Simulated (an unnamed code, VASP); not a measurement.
# One calculation of Al2Ni3, two programs

The input INCAR:

```
PREC = Accurate
ENCUT = 520
EDIFF = 1E-6
ISMEAR = 0
SIGMA = 0.15
LREAL = False
LASPH = True
NELM = 150
ALGO = Normal
ISIF = 2
LWAVE = False
LCHARG = False
ISPIN = 2
MAGMOM = 0 0 0 0 0 0 0 0 0 0.18
LORBIT = 11
LMAXMIX = 4
GGA = PS
NBANDS = 51
KPAR = 4
```

Contents of KPOINTS:

```
regular mesh
0
Gamma
  13 13 3
```

File POSCAR:

```
Al2Ni3
1.0
   -2.8662279428      0.0000000000      0.0000000000
    0.0000000000     -2.8662279428      0.0000000000
    0.0000000000      0.0000000000     14.9264250772
Al Ni
4 6
Direct
    0.5000000000      0.5000000000      0.8842955877
    0.5000000000      0.5000000000      0.1445229224
    0.5000000000      0.5000000000      0.3362544108
    0.5000000000      0.5000000000      0.5294864673
    0.0000000000      1.0000000000      0.6179211912
    0.0000000000      1.0000000000      0.7958608638
    1.0000000000      0.0000000000      0.0487639879
    1.0000000000      0.0000000000      0.2403886666
    1.0000000000      0.0000000000      0.4320133453
    0.5000000000      0.5000000000      0.7068910275
```

Input for the unnamed code:

```yaml
crystal:
  lattice:
    - [-2.8662279428, 0.0, 0.0]
    - [0.0, -2.8662279428, 0.0]
    - [0.0, 0.0, 14.9264250772]
  atoms:
    - { symbol: Al, position: [0.5, 0.5, 0.8842955877] }
    - { symbol: Al, position: [0.5, 0.5, 0.1445229224] }
    - { symbol: Al, position: [0.5, 0.5, 0.3362544108] }
    - { symbol: Al, position: [0.5, 0.5, 0.5294864673] }
    - { symbol: Ni, position: [0.0, 1.0, 0.6179211912] }
    - { symbol: Ni, position: [0.0, 1.0, 0.7958608638] }
    - { symbol: Ni, position: [1.0, 0.0, 0.0487639879] }
    - { symbol: Ni, position: [1.0, 0.0, 0.2403886666] }
    - { symbol: Ni, position: [1.0, 0.0, 0.4320133453] }
    - { symbol: Ni, position: [0.5, 0.5, 0.7068910275], spin: 0.18 }
basis:
  ecutwfc: 420
kpoints:
  mp_grid: { grid: [13, 13, 3] }
hamiltonian:
  xc: pbesol
scf:
  occupations: { method: gaussian, width: 0.15 }
output:
  forces: true
  stress: true
  eigenvalues: true
  populations: true
  write_density: true
  write_potential: true
  elf: true
  volumetric_format: npy
magnetization:
  spin_polarized: true
```

Alike in both runs: task single point; functional PBEsol; k mesh 13 × 13 × 3; occupations gaussian, width 0.15 eV; collinear spin.

|  | VASP | unnamed code |
| --- | --- | --- |
| version | VASP 6.6.1 | unnamed code |
| potentials or method | VASP PAW PBE potentials, release 64 (Al, Ni) | scalar-relativistic, plane waves, PAW |
| plane-wave cutoff (eV) | 520 | 420 |
| valence electrons in the cell | 72 | 120 |

|  | VASP | unnamed code | unnamed code less VASP |
| --- | --- | --- | --- |
| gap on the k mesh at the Fermi level (eV) | none | none | - |
| pressure (GPa) | -4.3 | -4.5 | -0.13 |
| traceless stress, the component that is largest in VASP (GPa) | -1.34 | -1.30 | +0.041 |
| rms of the force components (eV/Å) | 0.283 | 0.282 | -0.0007 |
| net moment per atom (μB) | 0.00 | 0.00 | 0.000 |

VASP's potentials were made for PBE, not for PBEsol. Atom by atom the forces differ by 0.004 eV/Å (rms over components). A gap of «none» marks a metal or a gap that the smearing closes. VASP's potentials hold 72 valence electrons a cell and the unnamed code's 120, so a difference there can come from the potentials and not from the codes. The unnamed code's warnings: seeded moment not kept.

Time and hardware:

- unnamed code: 5.5 min of wall time on 2 threads of an Arm Neoverse V2, started by `dft run input.yaml --threads 2 --pin off --max-ram 5120MiB --backend cpu --events-out ev --progress --plain --runs-dir out`.

Each run was timed once on a host shared with other jobs, which can slow it. A time includes anything else that the run computed. The unnamed code was a development build. These times show the scale of the cost.
